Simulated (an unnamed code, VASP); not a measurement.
**One calculation of PtSO, two programs**

File INCAR:

```
PREC = Accurate ; ENCUT = 520
EDIFF = 1E-6 ; ISMEAR = 0
SIGMA = 0.01 ; LREAL = F
LASPH = T ; NELM = 100
ALGO = Normal ; ISIF = 2
LWAVE = F ; LCHARG = T
LDIPOL = T ; IDIPOL = 3
DIPOL = 0.5 0.5 0.305 ; LELF = T
LVHAR = T ; LVACPOTAV = T
NBANDS = 18
```

KPOINTS

```
Automatic mesh
0
Gamma
  12 12 1
```

The input POSCAR:

```
PtSO
1.0
    3.3419085959      0.0000000000      0.0000000000
   -1.6709542979      2.8941777412      0.0000000000
    0.0000000000      0.0000000000     29.5033824832
Pt O S
1 1 1
Direct
    0.3333333333      0.6666666667      0.3043150598
    0.6666666667      0.3333333333      0.3459200131
    0.6666666667      0.3333333333      0.2649142330
```

Input for the unnamed code:

```yaml
crystal:
  lattice:
    - [3.3419085959, 0.0, 0.0]
    - [-1.6709542979, 2.8941777412, 0.0]
    - [0.0, 0.0, 29.5033824832]
  atoms:
    - { symbol: Pt, position: [0.3333333333, 0.6666666667, 0.3043150598] }
    - { symbol: O, position: [0.6666666667, 0.3333333333, 0.3459200131] }
    - { symbol: S, position: [0.6666666667, 0.3333333333, 0.264914233] }
  periodic: [true, true, false]
kpoints:
  mp_grid: { grid: [12, 12, 1] }
  band_path:
    path:
      - [0.0, 0.0, 0.0]
      - [0.5, 0.0, 0.0]
      - [0.3333333333, 0.3333333333, 0.0]
      - [-0.078125, 0.15625, 0.0]
      - [0.161458, 0.161458, 0.0]
      - [0.2, 0.0, 0.0]
    npoints: 1
hamiltonian:
  xc: lda
scf:
  occupations: { method: fixed }
  n_extra_bands: 4
output:
  forces: true
  stress: true
  eigenvalues: true
```

Alike in both runs: task single point; functional LDA; k mesh 12 × 12 × 1; no spin polarisation.

|  | VASP | unnamed code |
| --- | --- | --- |
| version | VASP 6.6.1 | unnamed code |
| potentials or method | VASP PAW LDA potentials, release 64 (Pt, O, S) | plane waves, PAW |
| plane-wave cutoff (eV) | 520 | 420 |
| occupations | gaussian, width 0.01 eV | fixed |
| valence electrons in the cell | 22 | 30 |

```tsv
	VASP	unnamed code	unnamed code less VASP
gap on the k mesh at the Fermi level (eV)	0.46	0.48	+0.014
rms of the force components (eV/Å)	0.214	0.225	+0.0105
```

LDA's correlation is that of Perdew and Zunger in VASP and of Perdew and Wang (1992) in the unnamed code. Atom by atom the forces differ by 0.011 eV/Å (rms over components). VASP's potentials hold 22 valence electrons a cell and the unnamed code's 30, so a difference there can come from the potentials and not from the codes.

Spin-orbit coupling is off throughout.

Run times:

- unnamed code: 5.5 s of wall time on 2 threads of an AMD EPYC 7R13 (Zen 3), started by `dft run input.yaml --threads 2 --pin off --max-ram 20275MiB --backend cpu --events-out ev --progress --plain --runs-dir out`.

Each run was timed once on a shared host, so it is rough. A run may also have computed things that aren't shown. The unnamed code was a development build. These times show the scale of the cost.
